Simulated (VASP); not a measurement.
A run of VASP 6.6.1:

File INCAR:

```
SYSTEM = AsSe2
ALGO = Normal
EDIFF = 1E-6
ENCUT = 520
GGA = PE
ISIF = 2
ISMEAR = 0
LASPH = .True.
LCHARG = .False.
LREAL = .False.
LWAVE = .False.
NBANDS = 26
NELM = 60
PREC = Accurate
SIGMA = 0.1
```

File KPOINTS:

```
k-points
0
Gamma
  8 8 8
  0 0 0
```

File POSCAR:

```
AsSe2
1.0
    0.0000000000      3.9975940677      3.9975940677
    3.9975940677      0.0000000000      3.9975940677
    3.9975940677      3.9975940677      0.0000000000
As Se
2 4
Direct
    0.0000000000      0.0000000000      0.0000000000
    0.2500000000      0.2500000000      0.2500000000
    0.6250000000      0.1250000000      0.6250000000
    0.6250000000      0.6250000000      0.1250000000
    0.1250000000      0.6250000000      0.6250000000
    0.6250000000      0.6250000000      0.6250000000
```

Potentials or basis: VASP PAW PBE potentials, release 64 (As, Se).

Launch:

```console
$ cat potpaw_PBE.64/As/POTCAR potpaw_PBE.64/Se/POTCAR > POTCAR
$ mpirun -np 1 vasp_std > vasp.out
```

Hardware: 1 thread of AMD EPYC 7R13 Processor (Zen 3) (shared host).

Q: Estimate the wall time of this run.

A: Wall time 75 s on 1 thread of AMD EPYC 7R13 Processor (Zen 3) (shared host), peak memory 0.25 GiB. Counts: scf iterations 12, k points 29.
